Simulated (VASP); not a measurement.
Set up this calculation in VASP 6.6.1, as the native input.

- Task: relaxation of cell and atoms
- Functional: PBE
- Potentials or basis: VASP PAW PBE potentials, release 64 (As, I)
- Cutoff: 600 eV
- k mesh: 4 × 4 × 4
- Occupations: gaussian, width 0.1 eV
- Spin: no spin polarisation
- Dipole correction: no
- Further INCAR settings: ALGO = Normal; EDIFF = 1e-06; IBRION = 2; EDIFFG = -0.04; NSW = 90; ISIF = 3

The structure of As3I lies in POSCAR:

```
As3I
1.0
    4.6620129422      0.0000000000      0.0000000000
    0.0000000000      4.6620129422      0.0000000000
    0.0000000000      0.0000000000      4.6140939561
As I
3 1
Direct
    0.0000000000      0.5000000000      0.5000000000
    0.5000000000      0.0000000000      0.5000000000
    0.5000000000      0.5000000000      0.0000000000
    0.0000000000      0.0000000000      0.0000000000
```

The input as run:

INCAR

```
SYSTEM = As3I
PREC = Accurate
ENCUT = 600
EDIFF = 1E-6
ISMEAR = 0
SIGMA = 0.1
LREAL = .False.
LASPH = .True.
NELM = 100
ALGO = Normal
ISIF = 3
LWAVE = .False.
LCHARG = .False.
GGA = PE
IBRION = 2
NSW = 90
EDIFFG = -0.04
```

KPOINTS

```
Automatic mesh
0
Gamma
  4 4 4
  0 0 0
```

Potentials or basis: VASP PAW PBE potentials, release 64 (As, I).

The run is started by

```sh
$ cat potpaw_PBE.64/As/POTCAR potpaw_PBE.64/I/POTCAR > POTCAR
$ mpirun -np 1 vasp_std > vasp.out
```

Results of the run:

```json
{
 "Relaxed volume": "22.25 Å³/atom",
 "Relaxed cell": "a = 4.902 Å, b = 4.902 Å, c = 3.705 Å, α = 90.00°, β = 90.00°, γ = 90.00°",
 "Space group after relaxing (to 0.1 Å)": "P4/mmm (No. 123)",
 "Energy gained by relaxing": "158.2 meV/atom",
 "Ionic steps": "14",
 "Pressure after relaxing": "0.1 GPa",
 "Band gap on the k mesh": "zero (bands 11 and 12 overlap by 2.76 eV)"
}
```

Caveat: a cell axis changed by over 15 % at a fixed basis, so the end point is rough; spin-orbit coupling is left out, which moves the levels of the heavy elements.

It took 4 min on 1 thread of Intel(R) Xeon(R) Platinum 8488C (Sapphire Rapids) (shared host), peak memory 0.26 GiB.
